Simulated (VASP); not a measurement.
# LaAs: single point with HSE06

The system is LaAs.

```
CELL_PARAMETERS angstrom
-0.00850 3.40013 3.40013
3.40013 -0.00850 3.40013
3.39163 3.39163 0.00000
ATOMIC_POSITIONS crystal
La 0.99948 0.99948 0.00052
As 0.25052 0.25052 0.24948
```

This cell differs from its parent crystal: shear xy strain -0.5%.

* Program: VASP 6.6.1
* Task: single point
* Functional: HSE06
* Potentials or basis: VASP PAW PBE potentials, release 64 (La, As)
* Cutoff: 400 eV
* k mesh: 4 × 4 × 4
* Occupations: gaussian, width 0.01 eV
* Spin: no spin polarisation

```yaml
Pressure: -0.2 GPa
Band_gap_on_the_k_mesh: 2.01 eV
```

Levels at points of the mesh, in eV from the valence-band top:
| k point | band 6 | band 7 | band 8 | band 9 | band 10 | band 11 |
| --- | --- | --- | --- | --- | --- | --- |
| (0.00, 0.00, 0.00) | -1.28 | -1.27 | -1.26 | 2.47 | 3.72 | 3.72 |
| (0.50, 0.00, 0.00) | -1.31 | -0.84 | -0.84 | 3.64 | 4.03 | 4.06 |
| (0.50, 0.50, 0.00) | -2.02 | -0.03 | -0.02 | 2.11 | 3.87 | 4.59 |
| (0.00, 0.00, 0.50) | -1.29 | -0.85 | -0.85 | 3.65 | 4.04 | 4.07 |
| (0.50, 0.00, 0.50) | -2.02 | -0.03 | -0.03 | 2.11 | 3.87 | 4.59 |

It took 5.4 min on 1 thread of Intel Xeon 8481C (shared host), peak memory 0.3 GiB.

Caveat: the cell differs from its parent crystal (shear xy strain -0.5%); the structure was generated, so it needn't be the stable form of LaAs; the PAW data sets were made with another functional, which shifts forces and pressure a little; spin-orbit coupling is left out, which moves the levels of the heavy elements. A k mesh can miss the band edges.
